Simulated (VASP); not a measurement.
Wanted: the native input for a VASP 6.6.1 run.

```
Task                   : single point
Functional             : PBE
Dispersion             : D3(BJ)
Potentials or basis    : VASP PAW PBE potentials, release 64 (Bi_d)
Cutoff                 : 520 eV
k mesh                 : 12 × 12 × 12
Occupations            : fermi-dirac, width 0.15 eV
Spin                   : no spin polarisation
Dipole correction      : no
Further INCAR settings : ALGO = Fast; EDIFF = 1e-07; NBANDS = 22
```

The structure of Bi lies in POSCAR:

```
Bi
1.0
    2.2666987226      1.3086791177      3.8753946646
   -2.2666987226      1.3086791177      3.8753946646
    0.0000000000     -2.6173582353      3.8753946646
Bi
2
Direct
    0.2378786183      0.2378786183      0.2378786183
    0.7621213817      0.7621213817      0.7621213817
```

One way to write it, as run:

INCAR

```
PREC     = Accurate       # precision mode
ENCUT    = 520            # plane-wave cutoff, eV
EDIFF    = 1E-7           # SCF threshold, eV
ISMEAR   = -1             # smearing method
SIGMA    = 0.15           # smearing width, eV
LREAL    = F              # projectors in reciprocal space
LASPH    = T              # aspherical terms in the spheres
NELM     = 80             # most SCF steps
ALGO     = Fast           # electronic algorithm
ISIF     = 2              # what is computed and relaxed
LWAVE    = F              # write WAVECAR
LCHARG   = T              # write CHGCAR
GGA      = PE             # functional
IVDW     = 12             # dispersion correction
LELF     = T              # ELF
LVHAR    = T            
NBANDS   = 22             # bands
```

KPOINTS

```
Automatic mesh
0
Gamma
  12 12 12
```

Potentials or basis: VASP PAW PBE potentials, release 64 (Bi_d).

Run with:

```console
$ cat potpaw_PBE.64/Bi_d/POTCAR > POTCAR
$ mpirun -np 1 vasp_std > vasp.out
```

It gave:

```
Pressure                   : -0.1 GPa
Largest force              : 0.007 eV/Å
Band gap on the k mesh     : zero (bands 15 and 16 overlap by 0.21 eV)
Dispersion energy per atom : -0.463 eV
```

Caveat: spin-orbit coupling is left out, which moves the levels of the heavy elements.

It took 9.7 min on 1 thread of Intel Xeon 8259CL, with other jobs on the host, peak memory 0.37 GiB.
